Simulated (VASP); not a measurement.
# H20CO9 in VASP: single point with LDA

Aim: the single point of H20CO9 with LDA.

Everything below comes from runs of VASP 6.6.1. Logs are shortened: lines on timing, memory, paths and dates and some standing lists are left out, and cuts for length are marked.

## (1) The cell of the first run

The cell holds a disordered packing, 30 atoms: a = 6.964 Å, b = 6.964 Å, c = 6.964 Å, α = 90.00°, β = 90.00°, γ = 90.00°.

## (2) Single point, LDA

INCAR

```
SYSTEM = H20CO9
  PREC = Accurate
  ENCUT = 520
  EDIFF = 1E-6
  ISMEAR = -1
  SIGMA = 0.02
  LREAL = .False.
  LASPH = .True.
  NELM = 120
  ALGO = Normal
  ISIF = 2
  LWAVE = .False.
  LCHARG = .True.
  GGA = CA
  LELF = .True.
  LVHAR = .True.
  NBANDS = 60
  GGA_COMPAT = .False.
```

KPOINTS

```
regular mesh
0
Gamma
  1 1 1
  0 0 0
```

POSCAR

```
H20CO9
1.0
    6.9637580000      0.0000000000      0.0000000000
    0.0000000000      6.9637580000      0.0000000000
    0.0000000000      0.0000000000      6.9637580000
O H C
9 20 1
Direct
    0.3539324600      0.8480909302      0.7629070396
    0.4242249659      0.9165884283      0.1231518959
    0.6738746522      0.1896820653     -0.0282318828
    0.5912612127      0.5822430935      0.6550342502
    0.3832844277      0.1878726975      0.4520834871
    0.8756478901      0.8236501039     -0.0449757157
    1.0571447198      0.1215579289      0.7185918867
   -0.0632991554      0.4508772419      0.8447737558
    0.9952384905      0.3396298378      0.1887199412
    0.4611303265      0.7605232692      0.7423290700
    0.3965531255      0.9350841887      0.6599453916
    0.3750273918      0.8878683033     -0.0062753473
    0.4564058659      0.7975291502      0.1934156816
    0.6733720500      0.0557314025     -0.0697324634
    0.6939930997      0.1776339729      0.1154118222
    0.7086547235      0.5252192853      0.7174718019
    0.5521300424      0.4663143090      0.5822718136
    0.3946719573      0.0891472679      0.3480448344
    0.2484147209      0.1732828740      0.5209687068
    0.8891176287      0.8041491390      0.0956667363
    0.8881124244      0.6976692757     -0.1010230396
    1.1038005629     -0.0059307058      0.7495665415
    0.9169905100      0.1307770890      0.7345602762
    0.0235217823      0.3786317675      0.7815320406
   -0.0500735379      0.4386999089      0.9828026764
    0.9785233778      0.3034137602      0.4787357631
    1.1152886128      0.2664940396      0.1900841471
    0.9682128529      0.5605881192      0.3776983634
    0.7750556524      0.3985778943      0.3685079235
    0.9246587834      0.3989081757      0.3690105256
```

Potentials or basis: VASP PAW LDA potentials, release 64 (O, H, C).

On the command line:

```bash
$ cat potpaw_LDA.64/O/POTCAR potpaw_LDA.64/H/POTCAR potpaw_LDA.64/C/POTCAR > POTCAR
$ mpirun -np 1 vasp_gam > vasp.out
```

OUTCAR:

```text
SYSTEM = H20CO9
   PREC = Accurate
   ENCUT = 520
   EDIFF = 1E-6
   ISMEAR = -1
   LREAL = .False.
   LASPH = .True.
   NELM = 120
   ISIF = 2
   GGA = CA

 ion  position               nearest neighbor table
   1  0.354  0.848  0.763-  10 0.97  11 0.98
   2  0.424  0.917  0.123-  12 0.98  13 0.99
   3  0.674  0.190  0.972-  14 0.98  15 1.01
   4  0.591  0.582  0.655-  17 0.99  16 1.01
   5  0.383  0.188  0.452-  18 1.00  19 1.06
   6  0.876  0.824  0.955-  21 0.96  20 0.99
   7  0.057  0.122  0.719-  22 0.97  23 0.98
   8  0.937  0.451  0.845-  24 0.90  25 0.97
   9  0.995  0.340  0.189-  27 0.98  30 1.41
  10  0.461  0.761  0.742-   1 0.97
  11  0.397  0.935  0.660-   1 0.98
  12  0.375  0.888  0.994-   2 0.98
  13  0.456  0.798  0.193-   2 0.99
  14  0.673  0.056  0.930-   3 0.98
  15  0.694  0.178  0.115-   3 1.01
[... 12 lines left out ...]
  28  0.968  0.561  0.378-  30 1.17
  29  0.775  0.399  0.369-  30 1.04
  30  0.925  0.399  0.369-  29 1.04  26 1.08  28 1.17   9 1.41

  LATTYP: Found a simple cubic cell.
 ALAT       =     6.9637580000

  Lattice vectors:

 A1 = (   6.9637580000,   0.0000000000,   0.0000000000)
 A2 = (   0.0000000000,   6.9637580000,   0.0000000000)
 A3 = (   0.0000000000,   0.0000000000,   6.9637580000)

Analysis of symmetry for initial positions (statically):
=====================================================================
 Subroutine PRICEL returns:
 Original cell was already a primitive cell.

 Routine SETGRP: Setting up the symmetry group for a
 simple cubic supercell.

 Subroutine GETGRP returns: Found  1 space group operations
 (whereof  1 operations were pure point group operations)
 out of a pool of 48 trial point group operations.

The static configuration has the point symmetry C_1 .

Analysis of symmetry for dynamics (positions and initial velocities):
=====================================================================
 Subroutine PRICEL returns:
 Original cell was already a primitive cell.

 Routine SETGRP: Setting up the symmetry group for a
 simple cubic supercell.

 Subroutine GETGRP returns: Found  1 space group operations
 (whereof  1 operations were pure point group operations)
 out of a pool of 48 trial point group operations.

The dynamic configuration has the point symmetry C_1 .

 Subroutine INISYM returns: Found  1 space group operations
 (whereof  1 operations are pure point group operations),
 and found     1 'primitive' translations

----------------------------------------------------------------------------------------

                                     Primitive cell

  volume of cell :     337.7000

  direct lattice vectors                    reciprocal lattice vectors
     6.963758000  0.000000000  0.000000000     0.143600625  0.000000000  0.000000000
     0.000000000  6.963758000  0.000000000     0.000000000  0.143600625  0.000000000
     0.000000000  0.000000000  6.963758000     0.000000000  0.000000000  0.143600625

  length of vectors
     6.963758000  6.963758000  6.963758000     0.143600625  0.143600625  0.143600625

  position of ions in fractional coordinates (direct lattice)
     0.353932460  0.848090930  0.762907040
     0.424224966  0.916588428  0.123151896
     0.673874652  0.189682065  0.971768117
     0.591261213  0.582243093  0.655034250
     0.383284428  0.187872697  0.452083487
     0.875647890  0.823650104  0.955024284
[... 22 lines left out ...]
     0.775055652  0.398577894  0.368507923
     0.924658783  0.398908176  0.369010526

  ion indices of the primitive-cell ions
   primitive index   ion index
                 1           1
                 2           2
                 3           3
                 4           4
                 5           5
                 6           6
[... 22 lines left out ...]
                29          29
                30          30

----------------------------------------------------------------------------------------

 KPOINTS: regular mesh

Automatic generation of k-mesh.
 Grid dimensions read from file:
 generate k-points for:    1    1    1

 Generating k-lattice:

  Cartesian coordinates                     Fractional coordinates (reciprocal lattice)
     0.143600625  0.000000000  0.000000000     1.000000000  0.000000000  0.000000000
     0.000000000  0.143600625  0.000000000     0.000000000  1.000000000  0.000000000
     0.000000000  0.000000000  0.143600625     0.000000000  0.000000000  1.000000000

  Length of vectors
     0.143600625  0.143600625  0.143600625

  Shift w.r.t. Gamma in fractional coordinates (k-lattice)
     0.000000000  0.000000000  0.000000000

 Subroutine IBZKPT returns following result:
 ===========================================

 Found      1 irreducible k-points:

 Following reciprocal coordinates:
            Coordinates               Weight
  0.000000  0.000000  0.000000      1.000000
   k-points           NKPTS =      1   k-points in BZ     NKDIM =      1   number of bands    NBANDS=     60
   number of dos      NEDOS =    301   number of ions     NIONS =     30
   total plane-waves  NPLWV = 157464
   dimension x,y,z NGX =    54 NGY =   54 NGZ =   54
   dimension x,y,z NGXF=   108 NGYF=  108 NGZF=  108
   ions per type =               9  20   1
   NGX,Y,Z   is equivalent  to a cutoff of  12.89, 12.89, 12.89 a.u.
   NGXF,Y,Z  is equivalent  to a cutoff of  25.78, 25.78, 25.78 a.u.
 SYSTEM =  H20CO9
   PREC   = accura    normal or accurate (medium, high low for compatibility)
   ISTART =      0    job   : 0-new  1-cont  2-samecut
   ICHARG =      2    charge: 1-file 2-atom 10-const
   ISPIN  =      1    spin polarized calculation?
   LNONCOLLINEAR =      F non collinear calculations
   LSORBIT =      F    spin-orbit coupling
   LASPH  =      T    aspherical Exc in radial PAW
   ENCUT  =  520.0 eV  38.22 Ry    6.18 a.u.  12.95 12.95 12.95*2*pi/ulx,y,z
   NELM   =    120;   NELMIN=  2; NELMDL= -5     # of ELM steps
   EDIFF  = 0.1E-05   stopping-criterion for ELM
   LREAL  =      F    real-space projection
   EDIFFG = 0.1E-04   stopping-criterion for IOM
   NSW    =      0    number of steps for IOM
   IBRION =     -1    ionic relax: 0-MD 1-quasi-New 2-CG
   NFREE  =      0    steps in history (QN), initial steepest desc. (CG)
   ISIF   =      2    stress and relaxation
   ISYM   =      2    0-nonsym 1-usesym 2-fastsym
   POTIM  = 0.5000    time-step for ionic-motion
   TEBEG  =    0.0;   TEEND  =   0.0 temperature during run
   PSTRESS=    0.0 pullay stress
   NELECT =      78.0000    total number of electrons
   NUPDOWN=      -1.0000    fix difference up-down
   EMIN   =  10.00;   EMAX   =-10.00  energy-range for DOS
   EFERMI =   0.00;   METHOD = LEGACY
   ISMEAR =    -1;   SIGMA  =   0.02  broadening in eV -4-tet -1-fermi 0-gaus
   EFERMI_NEDOS =   21; number of points for ismear=-14 and -15
   IALGO  =     38    algorithm
   IMIX   =      4    mixing-type and parameters
     AMIX     =   0.40;   BMIX     =  1.00
     AMIX_MAG =   1.60;   BMIX_MAG =  1.00
  volume/ion in A,a.u.               =      11.26        75.96
  Fermi-wavevector in a.u.,A,eV,Ry     =   1.004452  1.898140 13.727253  1.008925
  Thomas-Fermi vector in A             =   2.137069
   LORBIT       =      0    0 simple, 1 ext, 2 COOP (PROOUT), +10 PAW based schemes
   GGA     = CA    functional components
   LHFCALC =     F    Hartree Fock is set to
   AEXX    =    0.0000 exact exchange contribution
   IVDW    =     0    specifies the selected vdW correction
   LEPSILON=     F    determine dielectric tensor
   LRPA    =     F    only Hartree local field effects (RPA)
 non-spin polarized calculation
  energy-cutoff  :      520.00
  volume of cell :      337.70
 maximum number of plane-waves:      4523
 NGX is ok and might be reduce to    50

 number of electron      77.9999996 magnetization

 Free energy of the ion-electron system (eV)
  ---------------------------------------------------
  ext. energy  EPLUGINS =         0.00000000
  ---------------------------------------------------
  free energy    TOTEN  =      -154.20767816 eV

  energy without entropy =     -154.20767816  energy(sigma->0) =     -154.20767816

 E-fermi :  -2.8493     XC(G=0):  -6.7995

 val. band max:       -3.3339680566   @ k =   0.0000   0.0000   0.0000
 cond. band min:       0.1550806404   @ k =   0.0000   0.0000   0.0000
 fundamental gap:      3.4890486971
 Fermi energy:        -2.8493014858

 k-point     1 :       0.0000    0.0000    0.0000
  band No.  band energies     occupation
      1     -23.4231      2.00000
      2     -22.8496      2.00000
      3     -22.6182      2.00000
      4     -22.3108      2.00000
      5     -22.0331      2.00000
      6     -21.9505      2.00000
[... 43 lines left out ...]
     50       5.1986      0.00000
     51       5.3662      0.00000
 [bands above 51 left out]

------------------------ aborting loop because EDIFF is reached ----------------------------------------

  FORCE on cell =-STRESS in cart. coord.  units (eV):
  Direction    XX          YY          ZZ          XY          YZ          ZX
  --------------------------------------------------------------------------------------
  -------------------------------------------------------------------------------------
  Total        0.2142992      0.9139210     -1.0531315     -1.3700802      1.3923296      0.7980084
  in kB        1.0167173      4.3359895     -4.9964573     -6.5001825      6.6057421      3.7860562
  external PRESSURE =       0.1187498 kB  Pullay stress =       0.0000000 kB

 VOLUME and BASIS-vectors are now :
 -----------------------------------------------------------------------------
  energy-cutoff  :      520.00
  volume of cell :      337.70
      direct lattice vectors                 reciprocal lattice vectors
     6.963758000  0.000000000  0.000000000     0.143600625  0.000000000  0.000000000
     0.000000000  6.963758000  0.000000000     0.000000000  0.143600625  0.000000000
     0.000000000  0.000000000  6.963758000     0.000000000  0.000000000  0.143600625

 POSITION                                       TOTAL-FORCE (eV/Angst)
 -----------------------------------------------------------------------------------
      2.46470      5.90590      5.31270        -0.418223      1.140582     -0.472271
      2.95420      6.38290      0.85760         0.394001     -0.046426      2.161829
      4.69270      1.32090      6.76716         0.146616      0.128803      1.226192
      4.11740      4.05460      4.56150         0.979980     -1.171449     -0.247680
      2.66910      1.30830      3.14820        -1.927972     -0.554226      0.932575
      6.09780      5.73570      6.65056        -0.228750      1.177570      1.254426
[... 22 lines left out ...]
      5.39730      2.77560      2.56620        -2.303583     -0.233319     -0.162101
      6.43910      2.77790      2.56970         2.651230      2.281424     -0.944135
 -----------------------------------------------------------------------------------
    total drift:                               -0.001239      0.000913     -0.000851

  FREE ENERGIE OF THE ION-ELECTRON SYSTEM (eV)
  ---------------------------------------------------
  free  energy   TOTEN  =      -154.2076781607 eV

  energy  without entropy=     -154.2076781607  energy(sigma->0) =     -154.20767816
```

It took 34 s on 1 thread of Intel Xeon (Emerald Rapids), shared host; peak memory 0.29 GiB.

Results:

```yaml
Free_energy: -154.2077 eV
Pressure: 0.0 GPa
Largest_force: 5.754 eV/Å
```

Forces in eV/Å, atoms in the order of the input:
```
O   -0.418  1.141 -0.472
O    0.394 -0.046  2.162
O    0.147  0.129  1.226
O    0.980 -1.171 -0.248
O   -1.928 -0.554  0.933
O   -0.229  1.178  1.254
O    0.191  0.866 -0.962
O   -3.902  4.222  0.247
O   -0.323 -0.352 -0.636
H    0.604 -2.036  0.162
H   -0.522  0.964  0.065
H   -0.059 -0.159 -0.809
H   -0.303  0.412 -0.684
H   -0.090 -0.452  0.256
H   -0.174  0.108 -1.698
H   -0.047  0.494  0.383
H   -0.665  0.418  0.093
H   -0.311  0.248 -0.038
H    2.004  0.037 -0.961
H   -0.053  0.205 -0.874
H    0.392 -1.328 -0.676
H   -0.015 -0.796  0.500
H    0.195 -0.373  0.471
H    3.449 -2.759 -1.993
H    0.260 -1.084  1.321
H    0.314  0.029  0.853
H    0.040  0.122  0.404
H   -0.277 -1.510  0.828
H   -2.304 -0.233 -0.162
C    2.651  2.281 -0.944
```

Stress tensor (GPa, compression positive):
```
 0.10 -0.65  0.38
-0.65  0.43  0.66
 0.38  0.66 -0.50
```

Caveat: the k points lie up to 0.90 Å⁻¹ apart, too coarse for converged energies, forces and pressures; the atoms stand as in a frame of molecular dynamics.
